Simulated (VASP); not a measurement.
# SnTe (F-43m) in VASP: relaxation of cell and atoms with PBEsol

Aim: the relaxation of cell and atoms of SnTe with PBEsol.

All numbers are computed with VASP 6.6.1; they aren't measurements. Logs are shortened: lines on timing, memory, paths and dates and some standing lists are left out, and cuts for length are marked.

## Step 1: The cell of the first run

Symmetry: F-43m, No. 216, cubic system. Conventional cell: a = 6.372 Å, b = 6.372 Å, c = 6.372 Å, α = 90.00°, β = 90.00°, γ = 90.00°. Sn (site symmetry -43m) has 4 Te at 2.76 Å within 3.6 Å. Te (site symmetry -43m) has 4 Sn at 2.76 Å within 3.6 Å.

## Step 2: Relaxation of cell and atoms, PBEsol

The input, INCAR:

```
SYSTEM = SnTe
ALGO     = Normal         ! electronic algorithm
EDIFF    = 1E-7           ! SCF threshold, eV
EDIFFG   = -0.01          ! ionic threshold
ENCUT    = 500            ! plane-wave cutoff, eV
GGA      = PS             ! functional
GGA_COMPAT= .False.      
IBRION   = 2              ! ionic algorithm
ISIF     = 3              ! what is computed and relaxed
ISMEAR   = -1             ! smearing method
LASPH    = .True.         ! aspherical terms in the spheres
LCHARG   = .False.        ! write CHGCAR
LREAL    = .False.        ! projectors in reciprocal space
LWAVE    = .False.        ! write WAVECAR
NELM     = 120            ! most SCF steps
NELMIN   = 4            
NSW      = 100            ! ionic steps
PREC     = Accurate       ! precision mode
SIGMA    = 0.03           ! smearing width, eV
```

The input, KPOINTS:

```
k-points
0
Gamma
  6 6 6
  0 0 0
```

The input, POSCAR:

```
SnTe
1.0
    0.0000000000      3.1858130700      3.1858130700
    3.1858130700      0.0000000000      3.1858130700
    3.1858130700      3.1858130700      0.0000000000
Sn Te
1 1
Direct
    0.0000000000      0.0000000000      0.0000000000
    0.2500000000      0.2500000000      0.2500000000
```

Potentials or basis: VASP PAW PBE potentials, release 64 (Sn_d, Te).

Started as:

```sh
$ cat potpaw_PBE.64/Sn_d/POTCAR potpaw_PBE.64/Te/POTCAR > POTCAR
$ mpirun -np 1 vasp_std > vasp.out
```

OUTCAR:

```text
SYSTEM = SnTe
   EDIFF = 1E-7
   EDIFFG = -0.01
   ENCUT = 500
   GGA = PS
   IBRION = 2
   ISIF = 3
   ISMEAR = -1
   LASPH = .True.
   LREAL = .False.
   NELM = 120
   NELMIN = 4
   NSW = 100
   PREC = Accurate

 ion  position               nearest neighbor table
   1  0.000  0.000  0.000-   2 2.76   2 2.76   2 2.76   2 2.76
   2  0.250  0.250  0.250-   1 2.76   1 2.76   1 2.76   1 2.76

  LATTYP: Found a face centered cubic cell.
 ALAT       =     6.3716261400

  Lattice vectors:

 A1 = (   0.0000000000,   3.1858130700,   3.1858130700)
 A2 = (   3.1858130700,   0.0000000000,   3.1858130700)
 A3 = (   3.1858130700,   3.1858130700,   0.0000000000)

Analysis of symmetry for initial positions (statically):
=====================================================================
 Subroutine PRICEL returns:
 Original cell was already a primitive cell.

 Routine SETGRP: Setting up the symmetry group for a
 face centered cubic supercell.

 Subroutine GETGRP returns: Found 24 space group operations
 (whereof 24 operations were pure point group operations)
 out of a pool of 48 trial point group operations.

The static configuration has the point symmetry T_d .

Analysis of symmetry for dynamics (positions and initial velocities):
=====================================================================
 Subroutine PRICEL returns:
 Original cell was already a primitive cell.

 Routine SETGRP: Setting up the symmetry group for a
 face centered cubic supercell.

 Subroutine GETGRP returns: Found 24 space group operations
 (whereof 24 operations were pure point group operations)
 out of a pool of 48 trial point group operations.

The dynamic configuration has the point symmetry T_d .

 Subroutine INISYM returns: Found 24 space group operations
 (whereof 24 operations are pure point group operations),
 and found     1 'primitive' translations

----------------------------------------------------------------------------------------

                                     Primitive cell

  volume of cell :      64.6682

  direct lattice vectors                    reciprocal lattice vectors
     0.000000000  3.185813070  3.185813070    -0.156945806  0.156945806  0.156945806
     3.185813070  0.000000000  3.185813070     0.156945806 -0.156945806  0.156945806
     3.185813070  3.185813070  0.000000000     0.156945806  0.156945806 -0.156945806

  length of vectors
     4.505420051  4.505420051  4.505420051     0.271838110  0.271838110  0.271838110

  position of ions in fractional coordinates (direct lattice)
     0.000000000  0.000000000  0.000000000
     0.250000000  0.250000000  0.250000000

  ion indices of the primitive-cell ions
   primitive index   ion index
                 1           1
                 2           2

----------------------------------------------------------------------------------------

 KPOINTS: k-points

Automatic generation of k-mesh.
 Grid dimensions read from file:
 generate k-points for:    6    6    6

 Generating k-lattice:

  Cartesian coordinates                     Fractional coordinates (reciprocal lattice)
    -0.026157634  0.026157634  0.026157634     0.166666667  0.000000000  0.000000000
     0.026157634 -0.026157634  0.026157634     0.000000000  0.166666667  0.000000000
     0.026157634  0.026157634 -0.026157634     0.000000000  0.000000000  0.166666667

  Length of vectors
     0.045306352  0.045306352  0.045306352

  Shift w.r.t. Gamma in fractional coordinates (k-lattice)
     0.000000000  0.000000000  0.000000000

 Subroutine IBZKPT returns following result:
 ===========================================

 Found     16 irreducible k-points:

 Following reciprocal coordinates:
            Coordinates               Weight
  0.000000  0.000000  0.000000      1.000000
  0.166667  0.000000  0.000000      8.000000
  0.333333  0.000000  0.000000      8.000000
  0.500000  0.000000  0.000000      4.000000
  0.166667  0.166667  0.000000      6.000000
  0.333333  0.166667  0.000000     24.000000
[... 8 lines left out ...]
 -0.333333  0.333333  0.166667     24.000000
 -0.333333  0.500000  0.166667     12.000000
   k-points           NKPTS =     16   k-points in BZ     NKDIM =     16   number of bands    NBANDS=     14
   number of dos      NEDOS =    301   number of ions     NIONS =      2
   total plane-waves  NPLWV =  46656
   dimension x,y,z NGX =    36 NGY =   36 NGZ =   36
   dimension x,y,z NGXF=    72 NGYF=   72 NGZF=   72
   ions per type =               1   1
   NGX,Y,Z   is equivalent  to a cutoff of  13.28, 13.28, 13.28 a.u.
   NGXF,Y,Z  is equivalent  to a cutoff of  26.57, 26.57, 26.57 a.u.
 SYSTEM =  SnTe
   PREC   = accura    normal or accurate (medium, high low for compatibility)
   ISTART =      0    job   : 0-new  1-cont  2-samecut
   ICHARG =      2    charge: 1-file 2-atom 10-const
   ISPIN  =      1    spin polarized calculation?
   LNONCOLLINEAR =      F non collinear calculations
   LSORBIT =      F    spin-orbit coupling
   LASPH  =      T    aspherical Exc in radial PAW
   ENCUT  =  500.0 eV  36.75 Ry    6.06 a.u.   8.21  8.21  8.21*2*pi/ulx,y,z
   NELM   =    120;   NELMIN=  4; NELMDL= -5     # of ELM steps
   EDIFF  = 0.1E-06   stopping-criterion for ELM
   LREAL  =      F    real-space projection
   EDIFFG = -.1E-01   stopping-criterion for IOM
   NSW    =    100    number of steps for IOM
   IBRION =      2    ionic relax: 0-MD 1-quasi-New 2-CG
   NFREE  =      1    steps in history (QN), initial steepest desc. (CG)
   ISIF   =      3    stress and relaxation
   ISYM   =      2    0-nonsym 1-usesym 2-fastsym
   POTIM  = 0.5000    time-step for ionic-motion
   TEBEG  =    0.0;   TEEND  =   0.0 temperature during run
   PSTRESS=    0.0 pullay stress
   NELECT =      20.0000    total number of electrons
   NUPDOWN=      -1.0000    fix difference up-down
   EMIN   =  10.00;   EMAX   =-10.00  energy-range for DOS
   EFERMI =   0.00;   METHOD = LEGACY
   ISMEAR =    -1;   SIGMA  =   0.03  broadening in eV -4-tet -1-fermi 0-gaus
   EFERMI_NEDOS =   21; number of points for ismear=-14 and -15
   IALGO  =     38    algorithm
   IMIX   =      4    mixing-type and parameters
     AMIX     =   0.40;   BMIX     =  1.00
     AMIX_MAG =   1.60;   BMIX_MAG =  1.00
  volume/ion in A,a.u.               =      32.33       218.20
  Fermi-wavevector in a.u.,A,eV,Ry     =   1.107103  2.092121 16.676337  1.225676
  Thomas-Fermi vector in A             =   2.243612
   LORBIT       =      0    0 simple, 1 ext, 2 COOP (PROOUT), +10 PAW based schemes
   GGA     = PS    functional components
   LHFCALC =     F    Hartree Fock is set to
   AEXX    =    0.0000 exact exchange contribution
   IVDW    =     0    specifies the selected vdW correction
   LEPSILON=     F    determine dielectric tensor
   LRPA    =     F    only Hartree local field effects (RPA)
 conjugate gradient relaxation of ions
 non-spin polarized calculation
  energy-cutoff  :      500.00
  volume of cell :       64.67
 maximum number of plane-waves:      1676
 NGX is ok and might be reduce to    36

--------------------------------------- Ionic step        1  -------------------------------------------

 number of electron      20.0000002 magnetization

 Free energy of the ion-electron system (eV)
  ---------------------------------------------------
  ext. energy  EPLUGINS =         0.00000000
  ---------------------------------------------------
  free energy    TOTEN  =        -6.70670854 eV

  energy without entropy =       -6.70140871  energy(sigma->0) =       -6.70405862

 E-fermi :   6.9203     XC(G=0):  -9.2777

 val. band max:        6.8798397731   @ k =  -0.3333   0.3333   0.1667
 cond. band min:       6.9658656838   @ k =  -0.3333   0.5000   0.1667
 fundamental gap:      0.0860259107
 Fermi energy:         6.9203302986

 k-point     1 :       0.0000    0.0000    0.0000
  band No.  band energies     occupation
      1     -15.1633      2.00000
      2     -15.1633      2.00000
      3     -15.1633      2.00000
      4     -15.1087      2.00000
      5     -15.1087      2.00000
      6      -7.1430      2.00000
      7       2.9948      2.00000
      8       4.0144      2.00000
      9       4.0144      2.00000
     10       4.0144      2.00000
     11       7.4615      0.00000
     12       7.4615      0.00000
     13       7.4615      0.00000
     14      10.7140      0.00000

 k-point     2 :       0.1667    0.0000    0.0000
  band No.  band energies     occupation
      1     -15.1664      2.00000
      2     -15.1610      2.00000
      3     -15.1610      2.00000
      4     -15.1087      2.00000
      5     -15.1087      2.00000
      6      -6.9208      2.00000
      7       1.1940      2.00000
      8       3.7302      2.00000
      9       3.7302      2.00000
     10       4.8351      2.00000
[... 334 lines left out ...]
 POSITION                                       TOTAL-FORCE (eV/Angst)
 -----------------------------------------------------------------------------------
      0.00000     -0.00000      0.00000        -0.000000     -0.000000     -0.000000
      1.76680      1.76680      1.76680         0.000000      0.000000      0.000000
 -----------------------------------------------------------------------------------
    total drift:                               -0.000000     -0.000000     -0.000000

  FREE ENERGIE OF THE ION-ELECTRON SYSTEM (eV)
  ---------------------------------------------------
  free  energy   TOTEN  =        -7.6218586630 eV

  energy  without entropy=       -7.6199591410  energy(sigma->0) =       -7.62090890

--------------------------------------- Ionic step        4  -------------------------------------------

 number of electron      20.0000011 magnetization

 Free energy of the ion-electron system (eV)
  ---------------------------------------------------
  ext. energy  EPLUGINS =         0.00000000
  ---------------------------------------------------
  free energy    TOTEN  =        -7.62233824 eV

  energy without entropy =       -7.62068567  energy(sigma->0) =       -7.62151195

 E-fermi :   3.4768     XC(G=0):  -7.8629

 val. band max:        3.4090447880   @ k =  -0.3333   0.5000   0.1667
 cond. band min:       3.4927936548   @ k =   0.5000   0.5000   0.0000
 fundamental gap:      0.0837488668
 Fermi energy:         3.4767786055

 k-point     1 :       0.0000    0.0000    0.0000
  band No.  band energies     occupation
      1     -18.1674      2.00000
      2     -18.1674      2.00000
      3     -18.1674      2.00000
      4     -18.1543      2.00000
      5     -18.1543      2.00000
      6      -8.3147      2.00000
      7      -1.5220      2.00000
      8       1.4727      2.00000
      9       1.4727      2.00000
     10       1.4727      2.00000
     11       4.4835      0.00000
     12       4.4835      0.00000
     13       4.4835      0.00000
     14       7.4926      0.00000

 k-point     2 :       0.1667    0.0000    0.0000
  band No.  band energies     occupation
      1     -18.1679      2.00000
      2     -18.1669      2.00000
      3     -18.1669      2.00000
      4     -18.1543      2.00000
      5     -18.1543      2.00000
      6      -8.1861      2.00000
      7      -2.1525      2.00000
      8       1.2960      2.00000
      9       1.2960      2.00000
     10       1.6170      2.00000
[... 262 lines left out ...]
 POSITION                                       TOTAL-FORCE (eV/Angst)
 -----------------------------------------------------------------------------------
      3.54368      7.08736      3.54368         0.000000      0.000000      0.000000
      1.77184      1.77184      1.77184        -0.000000     -0.000000     -0.000000
 -----------------------------------------------------------------------------------
    total drift:                               -0.000000     -0.000000      0.000000

  FREE ENERGIE OF THE ION-ELECTRON SYSTEM (eV)
  ---------------------------------------------------
  free  energy   TOTEN  =        -7.6223382404 eV

  energy  without entropy=       -7.6206856683  energy(sigma->0) =       -7.62151195

 reached required accuracy - stopping structural energy minimisation
```

Run time: 48 s. Hardware: 1 thread of Intel Xeon 8481C, shared host; peak memory 0.22 GiB.

What came out:

* Free energy: -7.6223 eV
* Relaxed volume: 44.50 Å³/atom
* Relaxed cell: a = 5.012 Å, b = 5.012 Å, c = 5.012 Å, α = 60.00°, β = 60.00°, γ = 60.00°
* Space group after relaxing (to 0.1 Å): F-43m (No. 216)
* Energy gained by relaxing: 457.8 meV/atom
* Ionic steps: 4
* Pressure after relaxing: 0.0 GPa
* Band gap on the k mesh: 0.08 eV (least direct gap 0.69 eV)

Step by step:
| step | energy change (eV) | largest force (eV/Å) | pressure (GPa) | volume (Å³) |
| --- | --- | --- | --- | --- |
| 1 | 0.0000 | 0.0000 | 15.74 | 64.67 |
| 2 | -0.8318 | 0.0000 | -2.42 | 99.19 |
| 3 | -0.9152 | 0.0000 | 0.21 | 88.24 |
| 4 | -0.9156 | 0.0000 | -0.01 | 89.00 |

Final structure:
```
CELL_PARAMETERS angstrom
0.00000 3.54368 3.54368
3.54368 0.00000 3.54368
3.54368 3.54368 0.00000
ATOMIC_POSITIONS crystal
Sn 0.00000 0.00000 0.00000
Te 0.25000 0.25000 0.25000
```

Levels at points of the mesh, in eV from the valence-band top:
```tsv
k point	band 6	band 7	band 8	band 9	band 10	band 11	band 12	band 13	band 14
(0.00, 0.00, 0.00)	-11.72	-4.93	-1.94	-1.94	-1.94	1.07	1.07	1.07	4.08
(0.50, 0.00, 0.00)	-11.11	-7.05	-2.51	-2.51	-2.01	1.91	1.91	3.72	5.64
(0.50, 0.50, 0.00)	-10.86	-7.44	-3.23	-3.23	-0.61	0.08	4.21	4.21	5.54
```

Caveat: the volume moved by over 15 % at a fixed basis, so the end points are rough; semilocal functionals underestimate gaps, and a narrow one can read as zero; the PAW data sets were made with another functional, which shifts forces and pressure a little; spin-orbit coupling is left out, which moves the levels of the heavy elements. A k mesh can miss the band edges.
